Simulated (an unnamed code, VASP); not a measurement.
**BaZnPF: VASP beside the unnamed code**

```
Ba Zn P F
1.0
     4.15634    0.00000    0.00000
     0.00000    4.15634    0.00000
     0.00000    0.00000    9.45743
Ba Zn P F
2 2 2 2
Cartesian
  2.0782 0.0000 3.1249
  0.0000 2.0782 6.3325
  2.0782 2.0782 0.0000
  0.0000 0.0000 0.0000
  0.0000 2.0782 1.4114
  2.0782 0.0000 8.0460
  2.0782 2.0782 4.7287
  0.0000 0.0000 4.7287
```

Alike in both runs: functional PBE; k mesh 8 × 8 × 4; occupations fermi-dirac, width 0.05 eV; no spin polarisation.

The unnamed code relaxed the structure, and its values are those at the end. VASP's run is a single point on that final structure, the one shown.

```csv
,VASP,unnamed code
version,VASP 6.6.1,unnamed code
potentials or method,"VASP PAW PBE potentials, release 64 (Ba_sv, Zn, P, F)","plane-wave PAW, scalar-relativistic"
plane-wave cutoff (eV),520,420
valence electrons in the cell,68,68
```

```tsv
	VASP	unnamed code	unnamed code less VASP
pressure (GPa)	1.6	0.8	-0.80
rms of the force components (eV/Å)	0.043	0.002	-0.0404
```

The unnamed code's warnings: stress scf threshold loose.

Neither program's run includes spin-orbit coupling.

How long it took:

- unnamed code: 71 s of wall time on 1 thread of an Arm Neoverse V1, started by `dft run input.yaml --threads 1 --pin off --max-ram 3072MiB --backend cpu --events-out ev --progress --plain --runs-dir out`.

Each time is that of a single run on a shared host, so it is rough. The unnamed code's time covers its whole relaxation, of 3 steps. The unnamed code was a development build. These times show the scale of the cost.
